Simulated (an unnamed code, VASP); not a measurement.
## N: VASP beside the unnamed code

Contents of INCAR:

```
SYSTEM = N
  PREC = Accurate
  ENCUT = 520
  EDIFF = 1E-6
  ISMEAR = 0
  SIGMA = 0.15
  LREAL = .False.
  LASPH = .True.
  NELM = 60
  ALGO = Normal
  ISIF = 2
  LWAVE = .False.
  LCHARG = .True.
  GGA = CA
  LELF = .True.
  LVHAR = .True.
  NBANDS = 12
```

Contents of KPOINTS:

```
regular mesh
0
Gamma
  15 15 8
  0 0 0
```

File POSCAR:

```
N
1.0
    3.6290016496      0.0000000000      0.0000000000
   -1.8145008248      3.1428076190      0.0000000000
    0.0000000000      0.0000000000      6.1256000000
N
2
Direct
    0.3333333333      0.6666666667      0.2500000000
    0.6666666667      0.3333333333      0.7500000000
```

Input for the unnamed code:

```yaml
crystal:
  lattice:
    - [3.6290016496, 0.0, 0.0]
    - [-1.8145008248, 3.142807619, 0.0]
    - [0.0, 0.0, 6.1256]
  atoms:
    - { symbol: "N", position: [0.3333333333, 0.6666666667, 0.25] }
    - { symbol: "N", position: [0.6666666667, 0.3333333333, 0.75] }
basis:
  ecutwfc: 420
kpoints:
  mp_grid: { grid: [15, 15, 8] }
hamiltonian:
  xc: lda
scf:
  occupations: { method: gaussian, width: 0.15 }
output:
  forces: true
  stress: true
  eigenvalues: true
```

Change from the starting cell: strain +0.000 along x and y, +0.040 along z, atoms carried along.

Alike in both runs: task single point; functional LDA; k mesh 15 × 15 × 8; occupations gaussian, width 0.15 eV; no spin polarisation.

|  | VASP | unnamed code |
| --- | --- | --- |
| version | VASP 6.6.1 | unnamed code |
| potentials or method | VASP PAW LDA potentials, release 64 (N) | scalar-relativistic, plane waves, PAW |
| plane-wave cutoff (eV) | 520 | 420 |
| valence electrons in the cell | 10 | 10 |

The unnamed code gave:

```
gap on the k mesh at the Fermi level (eV)                     : none
pressure (GPa)                                                : -7.6
traceless stress, the component that is largest in VASP (GPa) : 0.63
```

Problem. Which values does VASP return?

Solution. gap on the k mesh at the Fermi level (eV): none; pressure (GPa): -7.7; traceless stress, the component that is largest in VASP (GPa): 0.64.

LDA's correlation is that of Perdew and Zunger in VASP and of Perdew and Wang (1992) in the unnamed code. A gap of «none» marks a metal or a gap that the smearing closes.
